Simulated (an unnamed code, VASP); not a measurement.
## Two plane-wave programs on Al

```
Al
1.0
     7.49345   -0.12046    0.07307
    -0.11740    7.45406   -0.07198
     0.06941   -0.07220    7.46959
Al
24
Direct
  0.79827 0.86255 0.12256
  0.01970 0.61958 0.57141
  0.65594 0.45852 0.54969
  0.71233 0.80760 0.47476
  0.75570 0.17279 0.34254
  0.92101 0.90576 0.77819
  0.20403 0.31158 0.14566
  0.51584 0.12047 0.05212
  0.90793 0.52215 0.23692
  0.87757 0.21676 0.99806
  0.96345 0.27040 0.64573
  0.37977 0.71837 0.62527
  0.16036 0.95892 0.06851
  0.47178 0.76746 0.97572
  0.41650 0.01239 0.38804
  0.25986 0.06709 0.73256
  0.62609 0.10186 0.69814
  0.42051 0.40505 0.84136
  0.54830 0.47229 0.19520
  0.76809 0.55715 0.88380
  0.12793 0.60668 0.92588
  0.29615 0.36097 0.49585
  0.05011 0.97554 0.42299
  0.25549 0.67408 0.28029
```

Alike in both runs: task single point; functional PBE; k mesh 5 × 5 × 5; occupations gaussian, width 0.1 eV; no spin polarisation.

```csv
,VASP,unnamed code
version,VASP 6.6.1,unnamed code
potentials or method,"VASP PAW PBE potentials, release 64 (Al)","scalar-relativistic, plane waves, PAW"
plane-wave cutoff (eV),520,420
valence electrons in the cell,72,72
```

|  | VASP | unnamed code | unnamed code less VASP |
| --- | --- | --- | --- |
| gap on the k mesh at the Fermi level (eV) | none | none | - |
| rms of the force components (eV/Å) | 0.032 | 0.032 | -0.0003 |

Atom by atom the forces differ by 0.002 eV/Å (rms over components). A gap of «none» marks a metal or a gap that the smearing closes.

How long it took:

- unnamed code: 39 s of wall time on 2 threads of an Intel Xeon 6975P-C (Granite Rapids), started by `dft run input.yaml --threads 2 --pin off --max-ram 5120MiB --backend cpu --events-out ev --progress --plain --runs-dir out`.

Each run was timed once on a shared host, so it is rough. A run may also have computed things that aren't shown. The unnamed code was a development build. These times show the scale of the cost.
